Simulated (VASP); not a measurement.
# CoO (Pm-3m) in VASP: single point with r2SCAN+U

Aim: the single point of CoO with r2SCAN+U.

Everything below comes from runs of VASP 6.6.1. Logs are shortened: lines on timing, memory, paths and dates and some standing lists are left out, and cuts for length are marked.

## Step 1: The cell of the first run

The structure is cubic, space group Pm-3m (No. 221). Conventional cell: a = 2.571 Å, b = 2.571 Å, c = 2.571 Å, α = 90.00°, β = 90.00°, γ = 90.00°. Co (site symmetry m-3m) has 8 O at 2.23 Å and 6 Co at 2.57 Å within 2.9 Å. Within 2.9 Å of O (site symmetry m-3m) lie 8 Co at 2.23 Å and 6 O at 2.57 Å.

## Step 2: Single point, r2SCAN+U, collinear spin, ferromagnetic start

Input file POSCAR:

```
CoO
1.0
    2.5705263100      0.0000000000      0.0000000000
    0.0000000000      2.5705263100      0.0000000000
    0.0000000000      0.0000000000      2.5705263100
Co O
1 1
Direct
    0.0000000000      0.0000000000      0.0000000000
    0.5000000000      0.5000000000      0.5000000000
```

Input file INCAR.step1:

```
SYSTEM = CoO
ALGO     = Normal         ! electronic algorithm
EDIFF    = 1E-5           ! SCF threshold, eV
ENCUT    = 660            ! plane-wave cutoff, eV
GGA      = PE             ! functional
GGA_COMPAT= .FALSE.      
ISMEAR   = 0              ! smearing method
ISPIN    = 2              ! spin polarisation
LASPH    = .TRUE.         ! aspherical terms in the spheres
LCHARG   = .FALSE.        ! write CHGCAR
LDAU     = .TRUE.         ! DFT+U
LDAUJ    = 0 0          
LDAUL    = 2 -1           ! shell
LDAUTYPE = 2            
LDAUU    = 4 0            ! U, eV
LMAXMIX  = 4              ! l up to which the mixer works
LREAL    = .FALSE.        ! projectors in reciprocal space
LWAVE    = .TRUE.         ! write WAVECAR
MAGMOM   = 3 0            ! initial moments
NBANDS   = 18             ! bands
NELM     = 200            ! most SCF steps
PREC     = Accurate       ! precision mode
SIGMA    = 0.05           ! smearing width, eV
```

Input file INCAR.step2:

```
SYSTEM = CoO
ALGO     = Normal         ! electronic algorithm
EDIFF    = 1E-6           ! SCF threshold, eV
ENCUT    = 660            ! plane-wave cutoff, eV
GGA_COMPAT= .FALSE.      
ISIF     = 2              ! what is computed and relaxed
ISMEAR   = 0              ! smearing method
ISPIN    = 2              ! spin polarisation
ISTART   = 1            
LASPH    = .TRUE.         ! aspherical terms in the spheres
LCHARG   = .FALSE.        ! write CHGCAR
LDAU     = .TRUE.         ! DFT+U
LDAUJ    = 0 0          
LDAUL    = 2 -1           ! shell
LDAUPRINT= 1            
LDAUTYPE = 2            
LDAUU    = 4 0            ! U, eV
LMAXMIX  = 4              ! l up to which the mixer works
LMIXTAU  = .TRUE.       
LORBIT   = 11             ! projections on sites
LREAL    = .FALSE.        ! projectors in reciprocal space
LWAVE    = .FALSE.        ! write WAVECAR
MAGMOM   = 3 0            ! initial moments
METAGGA  = R2SCAN         ! meta-GGA
NBANDS   = 18             ! bands
NELM     = 200            ! most SCF steps
PREC     = Accurate       ! precision mode
SIGMA    = 0.05           ! smearing width, eV
```

Input file KPOINTS:

```
k-points
0
G
  7 7 7
  0 0 0
```

Potentials or basis: VASP PAW PBE potentials, release 64 (Co, O).

The run is started by

```
$ cat potpaw_PBE.64/Co/POTCAR potpaw_PBE.64/O/POTCAR > POTCAR
$ cp INCAR.step1 INCAR
$ mpirun -np 1 vasp_std > vasp.out
$ cp INCAR.step2 INCAR
$ mpirun -np 1 vasp_std > vasp.out
```

OUTCAR:

```text
SYSTEM = CoO
   EDIFF = 1E-6
   ENCUT = 660
   ISIF = 2
   ISMEAR = 0
   ISPIN = 2
   ISTART = 1
   LASPH = .TRUE.
   LORBIT = 11
   LREAL = .FALSE.
   METAGGA = R2SCAN
   NELM = 200
   PREC = Accurate

 ion  position               nearest neighbor table
   1  0.000  0.000  0.000-   2 2.23   2 2.23   2 2.23   2 2.23   2 2.23   2 2.23   2 2.23   2 2.23

   2  0.500  0.500  0.500-   1 2.23   1 2.23   1 2.23   1 2.23   1 2.23   1 2.23   1 2.23   1 2.23

  LATTYP: Found a simple cubic cell.
 ALAT       =     2.5705263100

  Lattice vectors:

 A1 = (   2.5705263100,   0.0000000000,   0.0000000000)
 A2 = (   0.0000000000,   2.5705263100,   0.0000000000)
 A3 = (   0.0000000000,   0.0000000000,   2.5705263100)

Analysis of symmetry for initial positions (statically):
=====================================================================
 Subroutine PRICEL returns:
 Original cell was already a primitive cell.

 Routine SETGRP: Setting up the symmetry group for a
 simple cubic supercell.

 Subroutine GETGRP returns: Found 48 space group operations
 (whereof 48 operations were pure point group operations)
 out of a pool of 48 trial point group operations.

The static configuration has the point symmetry O_h .

Analysis of symmetry for dynamics (positions and initial velocities):
=====================================================================
 Subroutine PRICEL returns:
 Original cell was already a primitive cell.

 Routine SETGRP: Setting up the symmetry group for a
 simple cubic supercell.

 Subroutine GETGRP returns: Found 48 space group operations
 (whereof 48 operations were pure point group operations)
 out of a pool of 48 trial point group operations.

The dynamic configuration has the point symmetry O_h .

Analysis of structural, dynamic, and magnetic symmetry:
=====================================================================
 Subroutine PRICEL returns:
 Original cell was already a primitive cell.

 Routine SETGRP: Setting up the symmetry group for a
 simple cubic supercell.

 Subroutine GETGRP returns: Found 48 space group operations
 (whereof 48 operations were pure point group operations)
 out of a pool of 48 trial point group operations.

The overall configuration has the point symmetry O_h .

 Subroutine INISYM returns: Found 48 space group operations
 (whereof 48 operations are pure point group operations),
 and found     1 'primitive' translations

----------------------------------------------------------------------------------------

                                     Primitive cell

  volume of cell :      16.9850

  direct lattice vectors                    reciprocal lattice vectors
     2.570526310  0.000000000  0.000000000     0.389025390  0.000000000  0.000000000
     0.000000000  2.570526310  0.000000000     0.000000000  0.389025390  0.000000000
     0.000000000  0.000000000  2.570526310     0.000000000  0.000000000  0.389025390

  length of vectors
     2.570526310  2.570526310  2.570526310     0.389025390  0.389025390  0.389025390

  position of ions in fractional coordinates (direct lattice)
     0.000000000  0.000000000  0.000000000
     0.500000000  0.500000000  0.500000000

  ion indices of the primitive-cell ions
   primitive index   ion index
                 1           1
                 2           2

----------------------------------------------------------------------------------------

 KPOINTS: k-points

Automatic generation of k-mesh.
 Grid dimensions read from file:
 generate k-points for:    7    7    7

 Generating k-lattice:
[... 68 lines left out ...]
   NELECT =      15.0000    total number of electrons
   NUPDOWN=      -1.0000    fix difference up-down
   EMIN   =  10.00;   EMAX   =-10.00  energy-range for DOS
   EFERMI =   0.00;   METHOD = LEGACY
   ISMEAR =     0;   SIGMA  =   0.05  broadening in eV -4-tet -1-fermi 0-gaus
   EFERMI_NEDOS =   21; number of points for ismear=-14 and -15
   IALGO  =     38    algorithm
   IMIX   =      4    mixing-type and parameters
     AMIX     =   0.40;   BMIX     =  1.00
     AMIX_MAG =   1.60;   BMIX_MAG =  1.00
  volume/ion in A,a.u.               =       8.49        57.31
  Fermi-wavevector in a.u.,A,eV,Ry     =   1.570664  2.968124 33.565360  2.466984
  Thomas-Fermi vector in A             =   2.672363
   LORBIT       =     11    0 simple, 1 ext, 2 COOP (PROOUT), +10 PAW based schemes
 LDA+U is selected, type is set to LDAUTYPE =  2
   angular momentum for each species LDAUL =     2   -1
   U (eV)           for each species LDAUU =   4.0  0.0
   J (eV)           for each species LDAUJ =   0.0  0.0
   METAGGA = R2SCAN    functional components
   LHFCALC =     F    Hartree Fock is set to
   AEXX    =    0.0000 exact exchange contribution
   IVDW    =     0    specifies the selected vdW correction
   LEPSILON=     F    determine dielectric tensor
   LRPA    =     F    only Hartree local field effects (RPA)
 spin polarized calculation
 Gauss-broadening in eV      SIGMA  =   0.05
  energy-cutoff  :      660.00
  volume of cell :       16.99
 maximum number of plane-waves:       669
 NGX is ok and might be reduce to    24

atom =   1  type =  1  l = 2

 onsite density matrix

spin component  1

  1.0032 -0.0000 -0.0000  0.0000  0.0000
 -0.0000  1.0032  0.0000 -0.0000  0.0000
 -0.0000  0.0000  0.9695 -0.0000  0.0000
  0.0000 -0.0000 -0.0000  1.0032 -0.0000
  0.0000  0.0000  0.0000 -0.0000  0.9695

spin component  2

  0.0945  0.0000  0.0000 -0.0000 -0.0000
  0.0000  0.0945  0.0000  0.0000  0.0000
  0.0000  0.0000  0.9617  0.0000 -0.0000
 -0.0000  0.0000  0.0000  0.0945 -0.0000
 -0.0000  0.0000 -0.0000 -0.0000  0.9617

 occupancies and eigenvectors

  o =  0.0945  v =  0.0000  0.0000  0.0000  0.0000  0.0000  0.0203 -0.1085 -0.0000  0.9939  0.0000      0.0000  0.0000  0.0000  0.0000  0.0000  0.0000  0.0000  0.0000  0.0000  0.0000
  o =  0.0945  v =  0.0000  0.0000  0.0000  0.0000  0.0000  0.0022  0.9941 -0.0000  0.1084  0.0000      0.0000  0.0000  0.0000  0.0000  0.0000  0.0000  0.0000  0.0000  0.0000  0.0000
  o =  0.0945  v =  0.0000  0.0000  0.0000  0.0000  0.0000  0.9998  0.0000 -0.0000 -0.0204  0.0000      0.0000  0.0000  0.0000  0.0000  0.0000  0.0000  0.0000  0.0000  0.0000  0.0000
  o =  0.9617  v =  0.0000  0.0000  0.0000  0.0000  0.0000  0.0000  0.0000  0.9939  0.0000  0.1103      0.0000  0.0000  0.0000  0.0000  0.0000  0.0000  0.0000  0.0000  0.0000  0.0000
  o =  0.9617  v =  0.0000  0.0000  0.0000  0.0000  0.0000 -0.0000 -0.0000 -0.1103 -0.0000  0.9939      0.0000  0.0000  0.0000  0.0000  0.0000  0.0000  0.0000  0.0000  0.0000  0.0000
  o =  0.9695  v =  0.0000 -0.0000  0.9946  0.0000 -0.1040  0.0000  0.0000  0.0000  0.0000  0.0000      0.0000  0.0000  0.0000  0.0000  0.0000  0.0000  0.0000  0.0000  0.0000  0.0000
  o =  0.9695  v =  0.0000  0.0000  0.1040  0.0000  0.9946  0.0000  0.0000  0.0000  0.0000  0.0000      0.0000  0.0000  0.0000  0.0000  0.0000  0.0000  0.0000  0.0000  0.0000  0.0000
  o =  1.0032  v =  1.0000  0.0000  0.0000  0.0000  0.0000  0.0000  0.0000  0.0000  0.0000  0.0000      0.0000  0.0000  0.0000  0.0000  0.0000  0.0000  0.0000  0.0000  0.0000  0.0000
  o =  1.0032  v =  0.0000 -0.9861 -0.0000 -0.1663  0.0000  0.0000  0.0000  0.0000  0.0000  0.0000      0.0000  0.0000  0.0000  0.0000  0.0000  0.0000  0.0000  0.0000  0.0000  0.0000
  o =  1.0032  v =  0.0000  0.1663  0.0000 -0.9861  0.0000  0.0000  0.0000  0.0000  0.0000  0.0000      0.0000  0.0000  0.0000  0.0000  0.0000  0.0000  0.0000  0.0000  0.0000  0.0000

 number of electron      14.9999999 magnetization       2.9999999

 Free energy of the ion-electron system (eV)
  ---------------------------------------------------
  ext. energy  EPLUGINS =         0.00000000
  ---------------------------------------------------
  free energy    TOTEN  =       -19.50993850 eV

  energy without entropy =      -19.50993850  energy(sigma->0) =      -19.50993850

 E-fermi :   8.7792     XC(G=0): -14.0140

 val. band max:        8.4467024311   @ k =   0.4286   0.0000   0.0000
 cond. band min:      10.9102004191   @ k =   0.0000   0.0000   0.0000
 fundamental gap:      2.4634979880
 Fermi energy:         8.7792417973

 spin component 1

 k-point     1 :       0.0000    0.0000    0.0000
  band No.  band energies     occupation
      1     -12.0692      1.00000
      2       2.6919      1.00000
      3       2.6920      1.00000
      4       3.4467      1.00000
      5       3.4467      1.00000
      6       3.4468      1.00000
[... 396 lines left out ...]
      4       0.5411      1.00000
      5       5.2729      1.00000
      6       5.2729      1.00000
[... 10 lines left out ...]
     17      40.4194      0.00000
     18      47.3055      0.00000
 Fermi energy:         8.7792417973

 spin component 2

 k-point     1 :       0.0000    0.0000    0.0000
  band No.  band energies     occupation
      1     -11.6565      1.00000
      2       4.0430      1.00000
      3       4.0540      1.00000
      4       7.3548      1.00000
      5       7.3548      1.00000
      6       7.3550      1.00000
[... 397 lines left out ...]
      5       7.0324      1.00000
      6       7.0450      1.00000
[... 10 lines left out ...]
     17      48.3920      0.00000
     18      50.7668      0.00000

------------------------ aborting loop because EDIFF is reached ----------------------------------------

  FORCE on cell =-STRESS in cart. coord.  units (eV):
  Direction    XX          YY          ZZ          XY          YZ          ZX
  --------------------------------------------------------------------------------------
  -------------------------------------------------------------------------------------
  Total        1.2482505      1.2482505      1.2482505     -0.0000000      0.0000000     -0.0000000
  in kB      117.7460031    117.7460031    117.7460031     -0.0000000      0.0000000     -0.0000000
  external PRESSURE =     117.7460031 kB  Pullay stress =       0.0000000 kB

 VOLUME and BASIS-vectors are now :
 -----------------------------------------------------------------------------
  energy-cutoff  :      660.00
  volume of cell :       16.99
      direct lattice vectors                 reciprocal lattice vectors
     2.570526310  0.000000000  0.000000000     0.389025390  0.000000000  0.000000000
     0.000000000  2.570526310  0.000000000     0.000000000  0.389025390  0.000000000
     0.000000000  0.000000000  2.570526310     0.000000000  0.000000000  0.389025390

 POSITION                                       TOTAL-FORCE (eV/Angst)
 -----------------------------------------------------------------------------------
      0.00000      0.00000      0.00000         0.000000      0.000000      0.000000
      1.28526      1.28526      1.28526         0.000000      0.000000      0.000000
 -----------------------------------------------------------------------------------
    total drift:                                0.000000      0.000000     -0.000000

  FREE ENERGIE OF THE ION-ELECTRON SYSTEM (eV)
  ---------------------------------------------------
  free  energy   TOTEN  =       -19.5099384973 eV

  energy  without entropy=      -19.5099384973  energy(sigma->0) =      -19.50993850

 total charge

# of ion       s       p       d       tot
------------------------------------------
    1        0.307   0.389   7.131   7.828
    2        1.565   3.498   0.000   5.063
--------------------------------------------------
tot          1.872   3.887   7.131  12.891

 magnetization (x)

# of ion       s       p       d       tot
------------------------------------------
    1        0.020   0.021   2.740   2.782
    2        0.021   0.201   0.000   0.222
--------------------------------------------------
tot          0.041   0.222   2.740   3.004
```

Wall time 53 s (1 thread of Intel Xeon 8481C, shared host); peak memory 0.16 GiB.

Results:

* Free energy: -19.5099 eV
* Pressure: 11.8 GPa
* Band gap on the k mesh: 2.46 eV (least direct gap 3.25 eV)
* Net moment: 3.00 μB per cell
* Site moments: Co +2.78; O +0.22 μB
* Valence electrons inside the program's atomic spheres: Co 7.83; O 5.06

Levels at points of the mesh, in eV from the valence-band top:
Spin up:
| k point | band 6 | band 7 | band 8 | band 9 | band 10 | band 11 | band 12 | band 13 |
| --- | --- | --- | --- | --- | --- | --- | --- | --- |
| (0.00, 0.00, 0.00) | -5.00 | -1.67 | -1.67 | -1.67 | 2.46 | 16.12 | 16.12 | 22.67 |
Spin down:
```csv
k point,band 3,band 4,band 5,band 6,band 7,band 8,band 9,band 10
"(0.00, 0.00, 0.00)",-4.39,-1.09,-1.09,-1.09,3.35,4.09,4.09,4.09
```

Eigenvalues of the final occupation matrices:
```tsv
site	spin	trace	eigenvalues
site 1 d	1	4.95	0.97 0.97 1.00 1.00 1.00
site 1 d	2	2.21	0.09 0.09 0.09 0.96 0.96
```

Caveat: the cell stands under pressure; the PAW data sets were made with another functional, which shifts forces and pressure a little; an odd mesh through Γ misses points on the zone boundary, where band edges can lie; a cell with one magnetic atom can't hold antiferromagnetic order, which such compounds often take.
